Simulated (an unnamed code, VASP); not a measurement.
## HfZr4Ge3: VASP beside the unnamed code

```
Zr Hf Ge
1.0
     8.05452    0.00000    0.00000
    -4.02726    6.97542    0.00000
     0.00000    0.00000    5.65183
Zr Hf Ge
8 2 6
Direct
  0.74701 0.74701 0.00000
  0.00000 0.25299 0.00000
  0.25299 0.00000 0.00000
  0.66667 0.33333 0.25000
  0.25299 0.25299 0.50000
  0.00000 0.74701 0.50000
  0.74701 0.00000 0.50000
  0.33333 0.66667 0.75000
  0.66667 0.33333 0.75000
  0.33333 0.66667 0.25000
  0.00000 0.60974 0.00000
  0.60974 0.00000 0.00000
  0.39026 0.39026 0.00000
  0.00000 0.39026 0.50000
  0.60974 0.60974 0.50000
  0.39026 0.00000 0.50000
```

Alike in both runs: functional PBE; k mesh 3 × 3 × 3; occupations gaussian, width 0.2 eV; no spin polarisation.

The unnamed code relaxed the structure, and its values are those at the end. VASP's run is a single point on that final structure, the one shown.

|  | VASP | unnamed code |
| --- | --- | --- |
| version | VASP 6.6.1 | unnamed code |
| potentials or method | VASP PAW PBE potentials, release 64 (Zr_sv, Hf_pv, Ge_d) | scalar-relativistic, plane waves, PAW |
| plane-wave cutoff (eV) | 620 | 420 |
| valence electrons in the cell | 200 | 232 |

```csv
,VASP,unnamed code,unnamed code less VASP
gap on the k mesh at the Fermi level (eV),none,none,-
pressure (GPa),0.1,0.1,-0.01
rms of the force components (eV/Å),0.014,0.016,+0.0020
```

A gap of «none» marks a metal or a gap that the smearing closes. With one functional, cell and mesh, what is left measures potentials, basis and numerics. VASP's potentials hold 200 valence electrons a cell and the unnamed code's 232, so a difference there can come from the potentials and not from the codes.

The k mesh is coarse, so the values compare programs but aren't converged. Neither program's run includes spin-orbit coupling.

Cost of the runs:

|  | VASP | unnamed code |
| --- | --- | --- |
| wall time | not given | 137 s |
| run on | 8 cores (one MPI rank each) | 1 thread |
| processor | Intel Xeon Platinum 8488C (Sapphire Rapids) | Intel Xeon Platinum 8488C (Sapphire Rapids) |
| launch command | `mpirun -np 8 vasp_std > vasp.out` | `dft run input.yaml --threads 1 --pin off --max-ram 2560MiB --backend cpu --events-out ev --progress --plain --runs-dir out` |

Each time is that of a single run on a shared host, so it is rough. The unnamed code's time covers its whole relaxation, of 5 steps. The unnamed code was a development build.
